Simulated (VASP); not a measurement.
Input of a VASP 6.6.1 run:

The input INCAR:

```
  PREC = Accurate
  ENCUT = 520
  EDIFF = 1E-7
  ISMEAR = 0
  SIGMA = 0.1
  LREAL = F
  LASPH = T
  NELM = 150
  ALGO = Normal
  ISIF = 2
  LWAVE = F
  LCHARG = T
  ISPIN = 2
  MAGMOM = 0 0 0 0 1 1
  LORBIT = 11
  GGA = PE
  LELF = T
  LVHAR = T
  NBANDS = 24
```

KPOINTS

```
regular mesh
0
Gamma
  6 6 2
```

POSCAR

```
Al3BN2
1.0
    2.8734196326      0.0000000000      0.0000000000
   -1.4367098163      2.4884543976      0.0000000000
    0.0000000000      0.0000000000      7.8599989273
Al B N
3 1 2
Direct
    0.3333333333      0.6666666667      0.6996369796
    0.6666666667      0.3333333333      0.3003630204
    0.0000000000      0.0000000000      0.0000000000
    0.0000000000      0.0000000000      0.5000000000
    0.3333333333      0.6666666667      0.1493750282
    0.6666666667      0.3333333333      0.8506249718
```

Potentials or basis: VASP PAW PBE potentials, release 64 (Al, B, N).

Run with:

```bash
$ cat potpaw_PBE.64/Al/POTCAR potpaw_PBE.64/B/POTCAR potpaw_PBE.64/N/POTCAR > POTCAR
$ mpirun -np 1 vasp_std > vasp.out
```

(1) What does it give for the net moment?

(2) What does it give for the site moments?

(3) Estimate the pressure.

(4) What does it give for the largest force?

Results:

(1) 0.39 μB per cell.

(2) Al +0.01, +0.00 (each value once); B +0.15; N +0.01 μB.

(3) -0.3 GPa.

(4) 0.024 eV/Å.

Caveat: the k points lie up to 0.42 Å⁻¹ apart; a moment this small can come from the mesh or the smearing.

Cost: the PBE single point behind this (6 atoms in its input) took 19 s of wall time on one MPI rank of Intel Xeon 6975P-C (Granite Rapids). The host was shared with other jobs.
